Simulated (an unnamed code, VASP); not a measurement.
Two plane-wave programs on Ta32F

```xyz
33
Lattice="0.0000 6.6415 6.6415 6.6415 0.0000 6.6415 6.6415 6.6415 0.0000" Properties=species:S:1:pos:R:3 pbc="T T T"
Ta    0.0020    0.0016   -0.1061
Ta    1.6849    1.6844    1.5979
Ta    3.3226    3.3221    3.3246
Ta    4.9297    4.9293    4.9803
Ta    3.3225    3.3221   -0.0055
Ta    4.9602    4.9596    1.5978
Ta    6.6431    6.6424    2.9615
Ta    8.3569    8.3565    4.9802
Ta    3.3054    0.0013    3.3120
Ta    4.9755    1.6690    4.9803
Ta    6.6434    3.3395    6.6483
Ta    8.3264    4.9597    8.3628
Ta    6.6434    3.3395    3.3122
Ta    8.3569    4.9292    4.9802
Ta    9.9468    6.6427    6.6484
Ta   11.6017    8.3259    8.2391
Ta    0.0018    3.3049    3.3121
Ta    1.6693    4.9749    4.9803
Ta    3.3399    6.6428    6.6486
Ta    4.9603    8.3259    8.3629
Ta    3.3400    6.6428    3.3120
Ta    4.9297    8.3565    4.9803
Ta    6.6433    9.9464    6.6484
Ta    8.3265   11.6011    8.2392
Ta    3.3226    3.3221    6.6359
Ta    4.9602    4.9596    8.3628
Ta    6.6435    6.6431   10.0666
Ta    8.3111    8.3105   11.6218
Ta    6.6430    6.6424    6.9988
Ta    8.3263    8.3258    8.3626
Ta    9.9640    9.9635    9.9660
Ta   11.6173   11.6165   11.6217
F     6.6463    6.6485    4.9802
```

Alike in both runs: task single point; functional PBE; k mesh 2 × 2 × 2; occupations methfessel-paxton of order 1, width 0.1 eV; no spin polarisation.

```csv
,VASP,unnamed code
version,VASP 6.6.1,unnamed code
potentials or method,"VASP PAW PBE potentials, release 64 (Ta_pv, F)",plane-wave PAW DFT
plane-wave cutoff (eV),520,420
valence electrons in the cell,359,423
```

```tsv
	VASP	unnamed code	unnamed code less VASP
rms of the force components (eV/Å)	0.227	0.221	-0.0063
```

Atom by atom the forces differ by 0.008 eV/Å (rms over components). VASP's potentials hold 359 valence electrons a cell and the unnamed code's 423, so a difference there can come from the potentials and not from the codes. The unnamed code's warnings: near symmetry operation missed by atoms.

The k mesh is coarse, so the values compare programs but aren't converged. Spin-orbit coupling is off throughout.

Cost of the runs:

|  | VASP | unnamed code |
| --- | --- | --- |
| wall time | not given | 6.3 s |
| run on | 1 MPI rank | 2 threads |
| processor | AMD EPYC 7R13 (Zen 3) | AMD EPYC 7R13 (Zen 3) |
| GPUs | 1 NVIDIA H100 GPU | 1 NVIDIA H100 GPU |
| launch command | `mpirun -np 1 vasp_std > vasp.out` | not recorded |

Each time is that of a single run on a shared host, so it is rough. A time includes anything else that the run computed. The unnamed code was a development build.
